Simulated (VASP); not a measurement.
Here is a VASP 6.6.1 calculation.

File INCAR:

```
SYSTEM = Ir
ALGO = Normal
DIPOL = 0.5 0.5 0.652
EDIFF = 1E-6
ENCUT = 400
GGA = PE
GGA_COMPAT = .FALSE.
IDIPOL = 3
ISIF = 2
ISMEAR = 1
LASPH = .TRUE.
LCHARG = .FALSE.
LDIPOL = .TRUE.
LREAL = .FALSE.
LWAVE = .FALSE.
NBANDS = 26
NELM = 120
NELMDL = -8
PREC = Accurate
SIGMA = 0.1
```

File KPOINTS:

```
k-points
0
G
  15 15 1
  0 0 0
```

The input POSCAR:

```
Ir
1.0
    2.7197522748      0.0000000000      0.0000000000
   -1.3598761374      2.3553745620      0.0000000000
    0.0000000000      0.0000000000     27.5536407049
Ir
4
Direct
    0.0000000000      1.0000000000      0.5299865707
    0.6666666667      0.3333333333      0.6119556887
    0.3333333333      0.6666666667      0.6926154455
    0.0000000000      1.0000000000      0.7723034147
```

Potentials or basis: VASP PAW PBE potentials, release 64 (Ir).

Launch:

```console
$ cat potpaw_PBE.64/Ir/POTCAR > POTCAR
$ mpirun -np 1 vasp_std > vasp.out
```

What does it give for the largest force?

0.529 eV/Å.

Estimate the band gap on the k mesh.

zero (bands 18 and 19 overlap by 2.16 eV).

Forces in eV/Å, atoms in the order of the input:
```
Ir   0.000  0.000  0.529
Ir   0.000  0.000 -0.398
Ir   0.000  0.000 -0.189
Ir   0.000  0.000  0.059
```

Caveat: spin-orbit coupling is left out, which moves the levels of the heavy elements.

The PBE single point behind this (4 atoms in its input) took 7 min of wall time on one MPI rank of Intel Xeon 8481C. The host was shared with other jobs.
